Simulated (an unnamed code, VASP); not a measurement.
Mg3SnO: VASP beside the unnamed code

```xyz
5
Lattice="4.3451 0.0000 0.0000 0.0000 4.3451 0.0000 0.0000 0.0000 4.3451" Properties=species:S:1:pos:R:3 pbc="T T T"
Sn    0.0000    0.0000    0.0000
O     2.1726    2.1726    2.1726
Mg    2.1726    2.1726    0.0000
Mg    2.1726    0.0000    2.1726
Mg    0.0000    2.1726    2.1726
```

Alike in both runs: task single point; functional LDA; k mesh 6 × 6 × 6; occupations fermi-dirac, width 0.02 eV; no spin polarisation.

```csv
,VASP,unnamed code
version,VASP 6.6.1,unnamed code
potentials or method,"VASP PAW LDA potentials, release 64 (Sn_d, O, Mg)","plane waves, PAW"
plane-wave cutoff (eV),520,420
valence electrons in the cell,26,50
```

The unnamed code gave:

* pressure (GPa): -2.9

Q: Which values does VASP return?

A: Pressure (GPa): -3.6.

LDA's correlation is that of Perdew and Zunger in VASP and of Perdew and Wang (1992) in the unnamed code. VASP's potentials hold 26 valence electrons a cell and the unnamed code's 50, so a difference there can come from the potentials and not from the codes.

Cost of the runs:

- unnamed code: 1.8 s of wall time on 2 threads of an AMD EPYC 7R13 (Zen 3), started by `dft run input.yaml --threads 2 --pin off --max-ram 29491MiB --backend cpu --events-out ev --progress --plain --runs-dir out`.

Each run was timed once on a shared host, so it is rough. A time includes anything else that the run computed. The unnamed code was a development build.
